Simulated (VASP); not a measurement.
Write the native input for VASP 6.6.1 that does the following.

```yaml
Task: single point
Functional: PBE
Dispersion: D3(BJ)
Potentials_or_basis: VASP PAW PBE potentials, release 64 (Al, Sc_sv)
Cutoff: 500 eV
k_mesh: 4 × 4 × 4
Occupations: gaussian, width 0.1 eV
Spin: no spin polarisation
Dipole_correction: no
Further_INCAR_settings: ALGO = Normal; EDIFF = 1e-06; NBANDS = 18
```

The structure of ScAl3 lies in POSCAR:

```
ScAl3
1.0
    4.0800000000      0.0000000000      0.0000000000
    0.0000000000      4.0800000000      0.0000000000
    0.0000000000      0.0000000000      4.0800000000
Al Sc
3 1
Direct
    0.0000000000      0.5000000000      0.5000000000
    0.5000000000      0.0000000000      0.5000000000
    0.5000000000      0.5000000000      0.0000000000
    0.0000000000      0.0000000000      0.0000000000
```

One way to write it, as run:

INCAR

```
ALGO     = Normal         # electronic algorithm
EDIFF    = 1E-6           # SCF threshold, eV
ENCUT    = 500            # plane-wave cutoff, eV
GGA      = PE             # functional
GGA_COMPAT= False        
ISIF     = 2              # what is computed and relaxed
ISMEAR   = 0              # smearing method
IVDW     = 12             # dispersion correction
LASPH    = True           # aspherical terms in the spheres
LCHARG   = False          # write CHGCAR
LREAL    = False          # projectors in reciprocal space
LWAVE    = False          # write WAVECAR
NBANDS   = 18             # bands
NELM     = 120            # most SCF steps
PREC     = Accurate       # precision mode
SIGMA    = 0.1            # smearing width, eV
```

KPOINTS

```
k-points
0
Gamma
  4 4 4
```

Potentials or basis: VASP PAW PBE potentials, release 64 (Al, Sc_sv).

Launch:

```console
$ cat potpaw_PBE.64/Al/POTCAR potpaw_PBE.64/Sc_sv/POTCAR > POTCAR
$ mpirun -np 1 vasp_std > vasp.out
```

It gave:

| Property | Result |
| --- | --- |
| Pressure | -1.9 GPa |
| Band gap on the k mesh | zero (bands 10 and 11 overlap by 3.87 eV) |
| Dispersion energy per atom | -0.381 eV |

Caveat: the k points lie up to 0.38 Å⁻¹ apart, too coarse for converged energies and pressures of a metal.

Wall time 15 s on 1 thread of Intel(R) Xeon(R) Processor (Emerald Rapids) (shared host), peak memory 0.17 GiB.
